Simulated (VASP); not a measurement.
# CoPt2O2 in VASP: settings compared

Aim: see how the results for CoPt2O2 move with the level of theory and the settings. Levels: PBEsol, PBE. Tasks: single point.

All numbers are computed with VASP 6.6.1; they aren't measurements. Logs are shortened: lines on timing, memory, paths and dates and some standing lists are left out, and cuts for length are marked.

## Step 1: The cell of the first run

The cell holds a slab with vacuum, 5 atoms: a = 2.810 Å, b = 2.810 Å, c = 20.899 Å, α = 90.00°, β = 90.00°, γ = 120.00°.

## Step 2: Single point, PBEsol

Input file INCAR:

```
SYSTEM = CoPt2O2
  PREC = Accurate
  ENCUT = 520
  EDIFF = 1E-6
  ISMEAR = 0
  SIGMA = 0.1
  LREAL = .False.
  LASPH = .True.
  NELM = 80
  ALGO = Normal
  ISIF = 2
  LWAVE = .False.
  LCHARG = .False.
  LDIPOL = .True.
  IDIPOL = 3
  DIPOL = 0.5 0.5 0.500
  GGA = PS
  NBANDS = 28
```

Input file KPOINTS:

```
Automatic mesh
0
Gamma
  12 12 1
  0 0 0
```

Input file POSCAR:

```
CoPt2O2
1.0
    2.8101831225      0.0000000000      0.0000000000
   -1.4050915612      2.4336899733      0.0000000000
    0.0000000000      0.0000000000     20.8988731690
Pt O Co
2 2 1
Direct
    0.6666666667      0.3333333333      0.3588710233
    0.3333333333      0.6666666667      0.6411289767
    0.6666666667      0.3333333333      0.4539101518
    0.3333333333      0.6666666667      0.5460898482
    0.0000000000      0.0000000000      0.5000000000
```

Potentials or basis: VASP PAW PBE potentials, release 64 (Pt, O, Co).

On the command line:

```bash
cat potpaw_PBE.64/Pt/POTCAR potpaw_PBE.64/O/POTCAR potpaw_PBE.64/Co/POTCAR > POTCAR
mpirun -np 1 vasp_std > vasp.out
```

OUTCAR:

```text
SYSTEM = CoPt2O2
   PREC = Accurate
   ENCUT = 520
   EDIFF = 1E-6
   ISMEAR = 0
   LREAL = .False.
   LASPH = .True.
   NELM = 80
   ISIF = 2
   GGA = PS

 ion  position               nearest neighbor table
   1  0.667  0.333  0.359-   3 1.99
   2  0.333  0.667  0.641-   4 1.99
   3  0.667  0.333  0.454-   5 1.89   5 1.89   5 1.89   1 1.99
   4  0.333  0.667  0.546-   5 1.89   5 1.89   5 1.89   2 1.99
   5  0.000  0.000  0.500-   3 1.89   4 1.89   4 1.89   3 1.89   3 1.89   4 1.89

  LATTYP: Found a hexagonal cell.
 ALAT       =     2.8101831225
 C/A-ratio  =     7.4368367676

  Lattice vectors:

 A1 = (   2.8101831225,   0.0000000000,   0.0000000000)
 A2 = (  -1.4050915612,   2.4336899733,   0.0000000000)
 A3 = (   0.0000000000,   0.0000000000,  20.8988731690)

Analysis of symmetry for initial positions (statically):
=====================================================================
 Subroutine PRICEL returns:
 Original cell was already a primitive cell.

 Routine SETGRP: Setting up the symmetry group for a
 hexagonal supercell.

 Subroutine GETGRP returns: Found 12 space group operations
 (whereof 12 operations were pure point group operations)
 out of a pool of 24 trial point group operations.

The static configuration has the point symmetry D_3d.

Analysis of symmetry for dynamics (positions and initial velocities):
=====================================================================
 Subroutine PRICEL returns:
 Original cell was already a primitive cell.

 Routine SETGRP: Setting up the symmetry group for a
 hexagonal supercell.

 Subroutine GETGRP returns: Found 12 space group operations
 (whereof 12 operations were pure point group operations)
 out of a pool of 24 trial point group operations.

The dynamic configuration has the point symmetry D_3d.

 Subroutine INISYM returns: Found 12 space group operations
 (whereof 12 operations are pure point group operations),
 and found     1 'primitive' translations

----------------------------------------------------------------------------------------

                                     Primitive cell

  volume of cell :     142.9298

  direct lattice vectors                    reciprocal lattice vectors
     2.810183122  0.000000000  0.000000000     0.355848696  0.205449340  0.000000000
    -1.405091561  2.433689973  0.000000000     0.000000000  0.410898681  0.000000000
     0.000000000  0.000000000 20.898873169     0.000000000  0.000000000  0.047849470

  length of vectors
     2.810183122  2.810183122 20.898873169     0.410898681  0.410898681  0.047849470

  position of ions in fractional coordinates (direct lattice)
     0.666666667  0.333333333  0.358871023
     0.333333333  0.666666667  0.641128977
     0.666666667  0.333333333  0.453910152
     0.333333333  0.666666667  0.546089848
     0.000000000  0.000000000  0.500000000

  ion indices of the primitive-cell ions
   primitive index   ion index
                 1           1
                 2           2
                 3           3
                 4           4
                 5           5

----------------------------------------------------------------------------------------

 KPOINTS: Automatic mesh

Automatic generation of k-mesh.
 Grid dimensions read from file:
 generate k-points for:   12   12    1

 Generating k-lattice:

  Cartesian coordinates                     Fractional coordinates (reciprocal lattice)
     0.029654058  0.017120778  0.000000000     0.083333333  0.000000000  0.000000000
     0.000000000  0.034241557  0.000000000     0.000000000  0.083333333  0.000000000
     0.000000000  0.000000000  0.047849470     0.000000000  0.000000000  1.000000000

  Length of vectors
     0.034241557  0.034241557  0.047849470

  Shift w.r.t. Gamma in fractional coordinates (k-lattice)
     0.000000000  0.000000000  0.000000000

 Subroutine IBZKPT returns following result:
 ===========================================

 Found     19 irreducible k-points:

 Following reciprocal coordinates:
            Coordinates               Weight
  0.000000  0.000000  0.000000      1.000000
  0.083333 -0.000000  0.000000      6.000000
  0.166667  0.000000  0.000000      6.000000
  0.250000 -0.000000  0.000000      6.000000
  0.333333  0.000000  0.000000      6.000000
  0.416667  0.000000  0.000000      6.000000
[... 11 lines left out ...]
  0.333333  0.250000  0.000000     12.000000
  0.333333  0.333333  0.000000      2.000000
   k-points           NKPTS =     19   k-points in BZ     NKDIM =     19   number of bands    NBANDS=     28
   number of dos      NEDOS =    301   number of ions     NIONS =      5
   total plane-waves  NPLWV =  92160
   dimension x,y,z NGX =    24 NGY =   24 NGZ =  160
   dimension x,y,z NGXF=    48 NGYF=   48 NGZF=  320
   ions per type =               2   2   1
   NGX,Y,Z   is equivalent  to a cutoff of  14.20, 14.20, 12.73 a.u.
   NGXF,Y,Z  is equivalent  to a cutoff of  28.40, 28.40, 25.46 a.u.
 SYSTEM =  CoPt2O2
   PREC   = accura    normal or accurate (medium, high low for compatibility)
   ISTART =      0    job   : 0-new  1-cont  2-samecut
   ICHARG =      2    charge: 1-file 2-atom 10-const
   ISPIN  =      1    spin polarized calculation?
   LNONCOLLINEAR =      F non collinear calculations
   LSORBIT =      F    spin-orbit coupling
   LASPH  =      T    aspherical Exc in radial PAW
   ENCUT  =  520.0 eV  38.22 Ry    6.18 a.u.   5.23  5.23 38.86*2*pi/ulx,y,z
   NELM   =     80;   NELMIN=  2; NELMDL= -5     # of ELM steps
   EDIFF  = 0.1E-05   stopping-criterion for ELM
   LREAL  =      F    real-space projection
   EDIFFG = 0.1E-04   stopping-criterion for IOM
   NSW    =      0    number of steps for IOM
   IBRION =     -1    ionic relax: 0-MD 1-quasi-New 2-CG
   NFREE  =      0    steps in history (QN), initial steepest desc. (CG)
   ISIF   =      2    stress and relaxation
   ISYM   =      2    0-nonsym 1-usesym 2-fastsym
   POTIM  = 0.5000    time-step for ionic-motion
   TEBEG  =    0.0;   TEEND  =   0.0 temperature during run
   PSTRESS=    0.0 pullay stress
   NELECT =      41.0000    total number of electrons
   NUPDOWN=      -1.0000    fix difference up-down
   EMIN   =  10.00;   EMAX   =-10.00  energy-range for DOS
   EFERMI =   0.00;   METHOD = LEGACY
   ISMEAR =     0;   SIGMA  =   0.10  broadening in eV -4-tet -1-fermi 0-gaus
   EFERMI_NEDOS =   21; number of points for ismear=-14 and -15
   IALGO  =     38    algorithm
   IMIX   =      4    mixing-type and parameters
     AMIX     =   0.40;   BMIX     =  1.00
     AMIX_MAG =   1.60;   BMIX_MAG =  1.00
  volume/ion in A,a.u.               =      28.59       192.91
  Fermi-wavevector in a.u.,A,eV,Ry     =   1.079680  2.040300 15.860443  1.165710
  Thomas-Fermi vector in A             =   2.215652
   LORBIT       =      0    0 simple, 1 ext, 2 COOP (PROOUT), +10 PAW based schemes
   GGA     = PS    functional components
   LHFCALC =     F    Hartree Fock is set to
   AEXX    =    0.0000 exact exchange contribution
   IVDW    =     0    specifies the selected vdW correction
   LEPSILON=     F    determine dielectric tensor
   LRPA    =     F    only Hartree local field effects (RPA)
 non-spin polarized calculation
 Gauss-broadening in eV      SIGMA  =   0.10
  energy-cutoff  :      520.00
  volume of cell :      142.93
 maximum number of plane-waves:      3876
 NGX is ok and might be reduce to    24
   NGX = 11   NGY = 11   NGZ = 77

 dipolmoment           0.000000      0.000000      0.000000 electrons x Angstroem

 number of electron      41.0000004 magnetization

 dipolmoment           0.000000      0.000000     -0.000000 electrons x Angstroem

 Free energy of the ion-electron system (eV)
  ---------------------------------------------------
  ext. energy  EPLUGINS =         0.00000000
  ---------------------------------------------------
  free energy    TOTEN  =       -32.89385187 eV

  energy without entropy =      -32.85877950  energy(sigma->0) =      -32.87631568

 E-fermi :   0.3233     XC(G=0):  -6.0066

 val. band max:        0.3170317202   @ k =   0.2500   0.1667   0.0000
 cond. band min:       0.3245715120   @ k =   0.3333   0.1667   0.0000
 fundamental gap:      0.0075397918
 Fermi energy:         0.3232951152

 k-point     1 :       0.0000    0.0000    0.0000
  band No.  band energies     occupation
      1     -21.3195      2.00000
      2     -19.6215      2.00000
      3      -8.8860      2.00000
      4      -6.8211      2.00000
      5      -6.5395      2.00000
      6      -6.2933      2.00000
[... 20 lines left out ...]
     27       5.1853      0.00000
     28       5.6631      0.00000

 k-point     2 :       0.0833   -0.0000    0.0000
  band No.  band energies     occupation
      1     -21.2361      2.00000
      2     -19.6090      2.00000
      3      -8.7835      2.00000
      4      -6.9602      2.00000
      5      -6.3244      2.00000
      6      -6.2529      2.00000
[... 20 lines left out ...]
     27       5.3604      0.00000
     28       5.8755      0.00000

 k-point     3 :       0.1667    0.0000    0.0000
  band No.  band energies     occupation
      1     -20.9995      2.00000
      2     -19.5768      2.00000
      3      -8.5068      2.00000
      4      -7.3523      2.00000
      5      -6.1449      2.00000
      6      -5.8143      2.00000
[... 20 lines left out ...]
     27       5.8368      0.00000
     28       6.5089      0.00000

 k-point     4 :       0.2500   -0.0000    0.0000
  band No.  band energies     occupation
      1     -20.6514      2.00000
      2     -19.5402      2.00000
      3      -8.1496      2.00000
      4      -7.6875      2.00000
      5      -6.0968      2.00000
      6      -6.0080      2.00000
[... 20 lines left out ...]
     27       6.5736      0.00000
     28       7.4903      0.00000

 k-point     5 :       0.3333    0.0000    0.0000
  band No.  band energies     occupation
      1     -20.2602      2.00000
      2     -19.5219      2.00000
      3      -8.0834      2.00000
      4      -7.7227      2.00000
      5      -6.7408      2.00000
      6      -5.8991      2.00000
[... 20 lines left out ...]
     27       7.5265      0.00000
     28       8.7072      0.00000

 k-point     6 :       0.4167    0.0000    0.0000
  band No.  band energies     occupation
      1     -19.9106      2.00000
      2     -19.5521      2.00000
      3      -8.3968      2.00000
      4      -7.6202      2.00000
      5      -6.8012      2.00000
      6      -5.8539      2.00000
[... 308 lines left out ...]
      5      -6.6751      2.00000
      6      -6.3378      2.00000
[... 20 lines left out ...]
     27       5.8639      0.00000
     28      10.3176      0.00000

 k-point    17 :       0.2500    0.2500    0.0000
  band No.  band energies     occupation
      1     -19.8424      2.00000
      2     -19.5057      2.00000
      3      -7.7612      2.00000
      4      -7.7520      2.00000
      5      -6.7904      2.00000
      6      -6.2416      2.00000
[... 20 lines left out ...]
     27       8.5871      0.00000
     28       9.5066      0.00000

 k-point    18 :       0.3333    0.2500    0.0000
  band No.  band energies     occupation
      1     -19.6450      2.00000
      2     -19.5355      2.00000
      3      -7.8465      2.00000
      4      -7.5744      2.00000
      5      -6.7862      2.00000
      6      -6.4128      2.00000
[... 20 lines left out ...]
     27       7.0768      0.00000
     28      10.0850      0.00000

 k-point    19 :       0.3333    0.3333    0.0000
  band No.  band energies     occupation
      1     -19.5595      2.00000
      2     -19.5595      2.00000
      3      -7.5675      2.00000
      4      -7.5675      2.00000
      5      -7.0567      2.00000
      6      -6.3696      2.00000
[... 20 lines left out ...]
     27       7.9889      0.00000
     28       8.0282      0.00000

------------------------ aborting loop because EDIFF is reached ----------------------------------------

 vacuum level on the upper side and lower side of the slab       (xc-potential included)        -0.007        -0.007

  FORCE on cell =-STRESS in cart. coord.  units (eV):
  Direction    XX          YY          ZZ          XY          YZ          ZX
  --------------------------------------------------------------------------------------
  -------------------------------------------------------------------------------------
  Total       -4.1582363     -4.1582363      4.1952625     -0.0000000      0.0000000      0.0000000
  in kB      -46.6119209    -46.6119209     47.0269677     -0.0000000      0.0000000      0.0000000
  external PRESSURE =     -15.3989580 kB  Pullay stress =       0.0000000 kB

 VOLUME and BASIS-vectors are now :
 -----------------------------------------------------------------------------
  energy-cutoff  :      520.00
  volume of cell :      142.93
      direct lattice vectors                 reciprocal lattice vectors
     2.810183122  0.000000000  0.000000000     0.355848696  0.205449340  0.000000000
    -1.405091561  2.433689973  0.000000000     0.000000000  0.410898681  0.000000000
     0.000000000  0.000000000 20.898873169     0.000000000  0.000000000  0.047849470

 POSITION                                       TOTAL-FORCE (eV/Angst)
 -----------------------------------------------------------------------------------
      1.40509      0.81123      7.50000        -0.000000      0.000000     -0.793376
     -0.00000      1.62246     13.39887        -0.000000     -0.000000      0.793376
      1.40509      0.81123      9.48621         0.000000      0.000000      0.254758
     -0.00000      1.62246     11.41266        -0.000000     -0.000000     -0.254758
      0.00000      0.00000     10.44944         0.000000      0.000000      0.000000
 -----------------------------------------------------------------------------------
    total drift:                                0.000000     -0.000000     -0.000000

  FREE ENERGIE OF THE ION-ELECTRON SYSTEM (eV)
  ---------------------------------------------------
  free  energy   TOTEN  =       -32.8938518691 eV

  energy  without entropy=      -32.8587795006  energy(sigma->0) =      -32.87631568

 vacuum level on the upper side and lower side of the slab         5.777         5.777
```

It took 4.3 min on 1 thread of Intel Xeon 8259CL, shared host; peak memory 0.33 GiB.

Results:

| Item | Value |
| --- | --- |
| Free energy | -32.8939 eV |
| Largest force | 0.793 eV/Å |
| Band gap on the k mesh | zero (an odd number of electrons rules out a gap without spin polarisation) |

Forces in eV/Å, atoms in the order of the input:
```
Pt   0.000  0.000 -0.793
Pt   0.000  0.000  0.793
O    0.000  0.000  0.255
O    0.000  0.000 -0.255
Co   0.000  0.000  0.000
```

Caveat: the PAW data sets were made with another functional, which shifts forces and pressure a little; spin-orbit coupling is left out, which moves the levels of the heavy elements; an odd number of electrons without spin polarisation forces a metal; a magnetic or distorted state may lie lower; the run has no spin polarisation.

## Step 3: Single point, PBEsol

Input file INCAR:

```
SYSTEM = CoPt2O2
ALGO = Normal
DIPOL = 0.5 0.5 0.500
EDIFF = 1E-6
ENCUT = 520
GGA = PS
IDIPOL = 3
ISIF = 2
ISMEAR = 0
LASPH = .TRUE.
LCHARG = .FALSE.
LDIPOL = .TRUE.
LREAL = .FALSE.
LWAVE = .FALSE.
NBANDS = 28
NELM = 80
PREC = Accurate
SIGMA = 0.1
```

Input file KPOINTS:

```
k-points
0
G
  12 12 1
  0 0 0
```

Input file POSCAR:

```
CoPt2O2
1.0
    2.8101831225      0.0000000000      0.0000000000
   -1.4050915612      2.4336899734      0.0000000000
    0.0000000000      0.0000000000     20.8988731690
Pt O Co
2 2 1
Direct
    0.6666666667      0.3333333333      0.3547397339
    0.3333333333      0.6666666667      0.6452602647
    0.6666666667      0.3333333333      0.4529147967
    0.3333333333      0.6666666667      0.5470852039
    0.0000000000      0.0000000000      0.5000000008
```

Potentials or basis: VASP PAW PBE potentials, release 64 (Pt, O, Co).

On the command line:

```bash
cat potpaw_PBE.64/Pt/POTCAR potpaw_PBE.64/O/POTCAR potpaw_PBE.64/Co/POTCAR > POTCAR
mpirun -np 1 vasp_std > vasp.out
```

Wall time 4.1 min (1 thread of Intel Xeon 8259CL, shared host); peak memory 0.33 GiB.

The run converged. Its results:

* Free energy: -32.9561 eV
* Largest force: 0.012 eV/Å
* Band gap on the k mesh: zero (an odd number of electrons rules out a gap without spin polarisation)

Forces in eV/Å, atoms in the order of the input:
```
Pt   0.000  0.000 -0.012
Pt   0.000  0.000  0.012
O    0.000  0.000 -0.002
O    0.000  0.000  0.002
Co   0.000  0.000  0.000
```

Levels at points of the mesh, in eV from the Fermi level:
| k point | band 16 | band 17 | band 18 | band 19 | band 20 | band 21 | band 22 | band 23 | band 24 | band 25 |
| --- | --- | --- | --- | --- | --- | --- | --- | --- | --- | --- |
| (0.00, 0.00, 0.00) | -1.70 | -1.70 | -0.92 | -0.92 | -0.78 | -0.52 | -0.52 | -0.20 | 1.78 | 1.78 |
| (0.50, 0.00, 0.00) | -1.03 | -0.86 | -0.21 | 0.10 | 0.48 | 0.48 | 1.63 | 1.66 | 2.41 | 2.42 |

Caveat: the PAW data sets were made with another functional, which shifts forces and pressure a little; spin-orbit coupling is left out, which moves the levels of the heavy elements; an odd number of electrons without spin polarisation forces a metal; a magnetic or distorted state may lie lower; the run has no spin polarisation. Spin polarisation is off, so any magnetic state and its effect on volume and gap are missing.

## Step 4: Single point, PBEsol

Input file INCAR:

```
  PREC = Accurate
  ENCUT = 520
  EDIFF = 1E-6
  ISMEAR = -1
  SIGMA = 0.3
  LREAL = F
  LASPH = T
  NELM = 60
  ALGO = Normal
  ISIF = 2
  LWAVE = F
  LCHARG = F
  LDIPOL = T
  IDIPOL = 3
  DIPOL = 0.5 0.5 0.500
  GGA = PS
  NBANDS = 28
```

Input file KPOINTS:

```
Automatic mesh
0
Gamma
  12 12 1
```

Input file POSCAR:

```
CoPt2O2
1.0
    2.8101831225      0.0000000000      0.0000000000
   -1.4050915612      2.4336899733      0.0000000000
    0.0000000000      0.0000000000     20.8988731690
Pt O Co
2 2 1
Direct
    0.6666666667      0.3333333333      0.3588710233
    0.3333333333      0.6666666667      0.6411289767
    0.6666666667      0.3333333333      0.4539101518
    0.3333333333      0.6666666667      0.5460898482
    0.0000000000      0.0000000000      0.5000000000
```

On the command line:

```bash
cat potpaw_PBE.64/Pt/POTCAR potpaw_PBE.64/O/POTCAR potpaw_PBE.64/Co/POTCAR > POTCAR
mpirun -np 1 vasp_std > vasp.out
```

It took 4.3 min on 1 thread of Intel Xeon 8259CL, shared host; peak memory 0.33 GiB.

Results (log left out):

| Quantity | Value |
| --- | --- |
| Free energy | -33.5710 eV |
| Largest force | 1.000 eV/Å |
| Band gap on the k mesh | zero (an odd number of electrons rules out a gap without spin polarisation) |

Forces on the atoms (eV/Å):
```
Pt   0.000  0.000 -1.000
Pt   0.000  0.000  1.000
O    0.000  0.000  0.410
O    0.000  0.000 -0.410
Co   0.000  0.000  0.000
```

Levels at points of the mesh, in eV from the Fermi level:
| k point | band 18 | band 19 | band 20 | band 21 | band 22 | band 23 |
| --- | --- | --- | --- | --- | --- | --- |
| (0.00, 0.00, 0.00) | -1.12 | -1.12 | -0.81 | -0.61 | -0.61 | -0.20 |
| (0.50, 0.00, 0.00) | -0.18 | 0.19 | 0.36 | 0.36 | 1.62 | 1.64 |

Caveat: so wide a smearing shifts energies and pressures; the PAW data sets were made with another functional, which shifts forces and pressure a little; spin-orbit coupling is left out, which moves the levels of the heavy elements; an odd number of electrons without spin polarisation forces a metal; a magnetic or distorted state may lie lower; the run has no spin polarisation. With open d or f shells a metallic result of PBEsol can be an artefact of self-interaction; +U or a hybrid may open a gap.

(Part 1 of 2 ends here.)

The gap in the log of VASP goes by the Fermi energy; the results here count the filled bands.